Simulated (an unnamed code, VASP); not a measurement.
**One calculation of Ti4H3, two programs**

```
Ti H
1.0
     4.17665    0.00000    0.00000
     0.00000    4.17665    0.00000
     0.00000    0.00000    4.17665
Ti H
4 3
Direct
  0.00000 0.50000 0.50000
  0.50000 0.00000 0.50000
  0.50000 0.50000 0.00000
  0.00000 0.00000 0.00000
  0.50000 0.00000 0.00000
  0.00000 0.50000 0.00000
  0.00000 0.00000 0.50000
```

Alike in both runs: task single point; functional r2SCAN; k mesh 10 × 10 × 10; occupations gaussian, width 0.1 eV; no spin polarisation.

|  | VASP | unnamed code |
| --- | --- | --- |
| version | VASP 6.6.1 | unnamed code |
| potentials or method | VASP PAW PBE potentials, release 64 (Ti_sv, H), cutoff 520 eV | scalar-relativistic, plane waves, PAW |
| valence electrons in the cell | 51 | 51 |

The unnamed code gave:

| Quantity | Value |
| --- | --- |
| gap on the k mesh at the Fermi level (eV) | none |
| pressure (GPa) | -1.3 |

Problem. What did VASP give for the same quantities?

Solution. gap on the k mesh at the Fermi level (eV): none; pressure (GPa): -0.8.

VASP's potentials were made for PBE, not for r2SCAN. A gap of «none» marks a metal or a gap that the smearing closes. The functional is the same, so the differences come from potentials, cutoffs and numerics.

Cost of the runs:

- unnamed code: 20 s of wall time on 4 threads of an Arm Neoverse V2, started by `dft run input.yaml --threads 4 --pin off --max-ram 8192MiB --backend cpu --events-out ev --progress --plain --runs-dir out`.

Each run was timed once on a shared host, so it is rough. A run may also have computed things that aren't shown. The unnamed code was a development build. These times show the scale of the cost.
